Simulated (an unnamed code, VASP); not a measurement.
## Na in VASP and in the unnamed code

```
Na
1.0
    -2.13599    2.13599    1.98275
     2.13599   -2.13599    1.98275
     2.13599    2.13599   -1.98275
Na
1
Direct
  0.00000 0.00000 0.00000
```

Alike in both runs: functional PBEsol; k mesh 8 × 8 × 8; occupations gaussian, width 0.1 eV; no spin polarisation.

The unnamed code relaxed the structure, and its values are those at the end. VASP's run is a single point on that final structure, the one shown.

```csv
,VASP,unnamed code
version,VASP 6.6.1,unnamed code
potentials or method,"VASP PAW PBE potentials, release 64 (Na_pv)","scalar-relativistic, plane waves, PAW"
plane-wave cutoff (eV),500,420
valence electrons in the cell,7,9
```

```tsv
	VASP	unnamed code	unnamed code less VASP
gap on the k mesh at the Fermi level (eV)	none	none	-
pressure (GPa)	0.0	0.0	+0.04
```

VASP's potentials were made for PBE, not for PBEsol. A gap of «none» marks a metal or a gap that the smearing closes. VASP's potentials hold 7 valence electrons a cell and the unnamed code's 9, so a difference there can come from the potentials and not from the codes.

How long it took:

|  | VASP | unnamed code |
| --- | --- | --- |
| wall time | not given | 4.1 s |
| run on | 1 core | 1 thread |
| processor | AMD EPYC 7R13 (Zen 3) | Intel Xeon 6975P-C (Granite Rapids) |
| launch command | `mpirun -np 1 vasp_std > vasp.out` | `dft run input.yaml --threads 1 --pin off --max-ram 2560MiB --backend cpu --events-out ev --progress --plain --runs-dir out` |

Each run was timed once on a shared host, so it is rough. The unnamed code's time covers its whole relaxation, of 9 steps. The unnamed code was a development build.
